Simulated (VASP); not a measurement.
Input of a VASP 6.6.1 run:

File POSCAR:

```
FeO
1.0
    0.0000000000      2.0325105043      2.0325105043
    2.0325105043      0.0000000000      2.0325105043
    2.0325105043      2.0325105043      0.0000000000
Fe O
1 1
Direct
    0.0000000000      0.0000000000      0.0000000000
    0.5000000000      0.5000000000      0.5000000000
```

Contents of INCAR.step1:

```
PREC = Accurate
ENCUT = 520
ISMEAR = -1
SIGMA = 0.1
LREAL = F
LASPH = T
NELM = 60
NBANDS = 14
GGA = PE
ALGO = Normal
EDIFF = 1E-4
LWAVE = T
LCHARG = F
```

File INCAR.step2:

```
PREC = Accurate
ENCUT = 520
EDIFF = 1E-7
ISMEAR = -1
SIGMA = 0.1
LREAL = F
LASPH = T
NELM = 60
ALGO = Normal
ISIF = 2
LWAVE = F
LCHARG = F
METAGGA = R2SCAN
LMIXTAU = T
NBANDS = 14
ISTART = 1
```

File KPOINTS:

```
Automatic mesh
0
Gamma
  14 14 14
```

Potentials or basis: VASP PAW PBE potentials, release 64 (Fe, O).

Run with:

```console
$ cat potpaw_PBE.64/Fe/POTCAR potpaw_PBE.64/O/POTCAR > POTCAR
$ cp INCAR.step1 INCAR
$ mpirun -np 1 vasp_std > vasp.out
$ cp INCAR.step2 INCAR
$ mpirun -np 1 vasp_std > vasp.out
```

(1) What does it give for the band gap on the k mesh?

(2) Estimate the pressure.

Answers

(1) zero (bands 7 and 8 overlap by 0.02 eV).

(2) 4.9 GPa.

Caveat: the cell stands under pressure; the PAW data sets were made with another functional, which shifts forces and pressure a little; the run has no spin polarisation; semilocal functionals often make such compounds metallic where correlation or magnetic order opens a gap, which also shifts bond lengths.

The r2SCAN single point behind this (2 atoms in its input) took 42 s (wall time) on one MPI rank of Intel Xeon 6975P-C (Granite Rapids). The host was shared with other jobs.
